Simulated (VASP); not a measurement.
# Ni (Fm-3m) in VASP: single point with PBE

Aim: the single point of Ni with PBE.

Everything below comes from runs of VASP 6.6.1. Logs are shortened: lines on timing, memory, paths and dates and some standing lists are left out, and cuts for length are marked.

## 1. The cell of the first run

It takes space group Fm-3m (No. 225, cubic). The conventional cell has a = 3.519 Å, b = 3.519 Å, c = 3.519 Å, α = 90.00°, β = 90.00°, γ = 90.00°. Within 3.3 Å of Ni (site symmetry m-3m) lie 12 Ni at 2.49 Å.

## 2. Single point, PBE, collinear spin, ferromagnetic start

INCAR reads:

```
SYSTEM = Ni
ALGO = Normal
EDIFF = 1E-6
ENCUT = 520
GGA = PE
ISIF = 2
ISMEAR = -1
ISPIN = 2
LASPH = .TRUE.
LCHARG = .TRUE.
LELF = .TRUE.
LMAXMIX = 4
LORBIT = 11
LREAL = .FALSE.
LVHAR = .TRUE.
LWAVE = .FALSE.
MAGMOM = 1 1 1
NBANDS = 26
NELM = 150
PREC = Accurate
SIGMA = 0.05
```

KPOINTS reads:

```
k-points
0
G
  19 19 7
  0 0 0
```

POSCAR reads:

```
Ni
1.0
    0.0000000000      1.7593077821     -1.7593077821
   -1.7593077821      0.0000000000      1.7593077821
    3.5186155641      3.5186155641      3.5186155641
Ni
3
Direct
    0.0000000000      0.0000000000      0.0000000000
    0.3333333330      0.6666666670      0.3333333330
    0.6666666670      0.3333333330      0.6666666670
```

Potentials or basis: VASP PAW PBE potentials, release 64 (Ni).

Started as:

```console
cat potpaw_PBE.64/Ni/POTCAR > POTCAR
mpirun -np 1 vasp_std > vasp.out
```

OUTCAR:

```text
SYSTEM = Ni
   EDIFF = 1E-6
   ENCUT = 520
   GGA = PE
   ISIF = 2
   ISMEAR = -1
   ISPIN = 2
   LASPH = .TRUE.
   LORBIT = 11
   LREAL = .FALSE.
   NELM = 150
   PREC = Accurate

 ion  position               nearest neighbor table
   1  0.000  0.000  0.000-   2 2.49   3 2.49   3 2.49   2 2.49   3 2.49   2 2.49
   2  0.333  0.667  0.333-   1 2.49   1 2.49   1 2.49   3 2.49   3 2.49   3 2.49
   3  0.667  0.333  0.667-   1 2.49   1 2.49   1 2.49   2 2.49   2 2.49   2 2.49

  LATTYP: Found a hexagonal cell.
 ALAT       =     2.4880369258
 C/A-ratio  =     2.4494897427

  Lattice vectors:

 A1 = (   0.0000000000,   1.7593077821,  -1.7593077821)
 A2 = (  -1.7593077821,   0.0000000000,   1.7593077821)
 A3 = (   3.5186155641,   3.5186155641,   3.5186155641)

Analysis of symmetry for initial positions (statically):
=====================================================================
 Subroutine PRICEL returns following result:

  LATTYP: Found a face centered cubic cell.
 ALAT       =     3.5186155606
[... 12 lines left out ...]
 Subroutine GETGRP returns: Found 12 space group operations
 (whereof 12 operations were pure point group operations)
 out of a pool of 24 trial point group operations.

The static configuration has the point symmetry D_3d.

Analysis of symmetry for dynamics (positions and initial velocities):
=====================================================================
 Subroutine PRICEL returns following result:

  LATTYP: Found a face centered cubic cell.
 ALAT       =     3.5186155606
[... 12 lines left out ...]
 Subroutine GETGRP returns: Found 12 space group operations
 (whereof 12 operations were pure point group operations)
 out of a pool of 24 trial point group operations.

The dynamic configuration has the point symmetry D_3d.

Analysis of structural, dynamic, and magnetic symmetry:
=====================================================================
 Subroutine PRICEL returns following result:

  LATTYP: Found a face centered cubic cell.
 ALAT       =     3.5186155606
[... 12 lines left out ...]
 Subroutine GETGRP returns: Found 12 space group operations
 (whereof 12 operations were pure point group operations)
 out of a pool of 24 trial point group operations.

The overall configuration has the point symmetry D_3d.

 Subroutine INISYM returns: Found 12 space group operations
 (whereof 12 operations are pure point group operations),
 and found     3 'primitive' translations

----------------------------------------------------------------------------------------

[... 114 lines left out ...]
   LORBIT       =     11    0 simple, 1 ext, 2 COOP (PROOUT), +10 PAW based schemes
   GGA     = PE    functional components
   LHFCALC =     F    Hartree Fock is set to
   AEXX    =    0.0000 exact exchange contribution
   IVDW    =     0    specifies the selected vdW correction
   LEPSILON=     F    determine dielectric tensor
   LRPA    =     F    only Hartree local field effects (RPA)
 spin polarized calculation
  energy-cutoff  :      520.00
  volume of cell :       32.67
 maximum number of plane-waves:       895
 NGX is ok and might be reduce to    20

 number of electron      30.0000009 magnetization       1.8833566

 Free energy of the ion-electron system (eV)
  ---------------------------------------------------
  ext. energy  EPLUGINS =         0.00000000
  ---------------------------------------------------
  free energy    TOTEN  =       -16.43099521 eV

  energy without entropy =      -16.38709223  energy(sigma->0) =      -16.40904372

 E-fermi :   9.3646     XC(G=0): -13.2497

 val. band max:        9.3633259097   @ k =   0.1053   0.0526   0.1429
 cond. band min:       9.3650753006   @ k =   0.3684   0.0000   0.4286
 fundamental gap:      0.0017493909
 Fermi energy:         9.3646168532

 spin component 1

 k-point     1 :       0.0000    0.0000    0.0000
  band No.  band energies     occupation
      1       0.3589      1.00000
      2       3.7864      1.00000
      3       3.7864      1.00000
      4       6.9297      1.00000
      5       6.9297      1.00000
      6       6.9301      1.00000
[... 685 lines left out ...]
     25      26.8484      0.00000
     26      27.0529      0.00000

 [... further k-points ...]

 spin component 2

 k-point     1 :       0.0000    0.0000    0.0000
  band No.  band energies     occupation
      1       0.3241      1.00000
      2       3.9055      1.00000
      3       3.9055      1.00000
      4       7.4099      1.00000
      5       7.4099      1.00000
      6       7.6845      1.00000
[... 685 lines left out ...]
     25      26.9246      0.00000
     26      27.1334      0.00000

 [... further k-points ...]

------------------------ aborting loop because EDIFF is reached ----------------------------------------

  FORCE on cell =-STRESS in cart. coord.  units (eV):
  Direction    XX          YY          ZZ          XY          YZ          ZX
  --------------------------------------------------------------------------------------
  -------------------------------------------------------------------------------------
  Total       -0.0061582     -0.0061582     -0.0061582     -0.0024181     -0.0024181     -0.0024181
  in kB       -0.3019880     -0.3019880     -0.3019880     -0.1185777     -0.1185777     -0.1185777
  external PRESSURE =      -0.3019880 kB  Pullay stress =       0.0000000 kB

 VOLUME and BASIS-vectors are now :
 -----------------------------------------------------------------------------
  energy-cutoff  :      520.00
  volume of cell :       32.67
      direct lattice vectors                 reciprocal lattice vectors
     0.000000000  1.759307782 -1.759307782    -0.189468458  0.378936917 -0.189468458
    -1.759307782  0.000000000  1.759307782    -0.378936917  0.189468458  0.189468458
     3.518615564  3.518615564  3.518615564     0.094734229  0.094734229  0.094734229

 POSITION                                       TOTAL-FORCE (eV/Angst)
 -----------------------------------------------------------------------------------
      0.00000      0.00000      0.00000         0.000000      0.000000      0.000000
     -0.00000      1.75931      1.75931         0.000000      0.000000      0.000000
      1.75931      3.51862      1.75931        -0.000000     -0.000000     -0.000000
 -----------------------------------------------------------------------------------
    total drift:                                0.000000     -0.000000      0.000000

  FREE ENERGIE OF THE ION-ELECTRON SYSTEM (eV)
  ---------------------------------------------------
  free  energy   TOTEN  =       -16.4309952053 eV

  energy  without entropy=      -16.3870922322  energy(sigma->0) =      -16.40904372

 total charge

# of ion       s       p       d       tot
------------------------------------------
    1        0.497   0.497   8.314   9.308
    2        0.497   0.497   8.314   9.308
    3        0.497   0.497   8.314   9.308
--------------------------------------------------
tot          1.492   1.491  24.942  27.924

 magnetization (x)

# of ion       s       p       d       tot
------------------------------------------
    1       -0.006  -0.025   0.671   0.640
    2       -0.006  -0.025   0.671   0.640
    3       -0.006  -0.025   0.671   0.640
--------------------------------------------------
tot         -0.019  -0.075   2.014   1.920
```

OSZICAR:

```text
N       E                     dE             d eps       ncg     rms          rms(c)
DAV:   1     0.171075376612E+03    0.17108E+03   -0.12899E+04 27560   0.162E+03
DAV:   2    -0.923670367545E+01   -0.18031E+03   -0.16692E+03 26078   0.286E+02
DAV:   3    -0.193422603379E+02   -0.10106E+02   -0.95449E+01 28366   0.858E+01
DAV:   4    -0.195020379265E+02   -0.15978E+00   -0.15960E+00 29406   0.104E+01
DAV:   5    -0.195072235666E+02   -0.51856E-02   -0.51851E-02 29678   0.167E+00    0.172E+01
DAV:   6    -0.174214274804E+02    0.20858E+01   -0.15788E+01 29190   0.699E+01    0.106E+01
DAV:   7    -0.164731626500E+02    0.94826E+00   -0.33281E+00 30368   0.289E+01    0.324E+00
DAV:   8    -0.164403540999E+02    0.32809E-01   -0.37580E-02 33444   0.186E+00    0.157E+00
DAV:   9    -0.164327799880E+02    0.75741E-02   -0.21345E-03 36828   0.383E-01    0.495E-01
DAV:  10    -0.164309006684E+02    0.18793E-02   -0.38517E-04 37630   0.239E-01    0.681E-02
DAV:  11    -0.164310137963E+02   -0.11313E-03   -0.17070E-04 33610   0.152E-01    0.400E-02
DAV:  12    -0.164309948803E+02    0.18916E-04   -0.10180E-05 33888   0.311E-02    0.191E-02
DAV:  13    -0.164309952053E+02   -0.32499E-06   -0.30973E-06 26164   0.156E-02
   1 F= -.16430995E+02 E0= -.16409044E+02  d E =-.439030E-01  mag=     1.8834
```

Run time: 6.6 min. Hardware: 1 thread of Intel Xeon 8481C, shared host; peak memory 0.38 GiB.

Results:

```yaml
Free_energy: -16.4310 eV
Pressure: 0.0 GPa
Net_moment: 1.88 μB per cell
Site_moments: Ni +0.64 μB
Valence_electrons_inside_the_program's_atomic_spheres: Ni 9.31
```
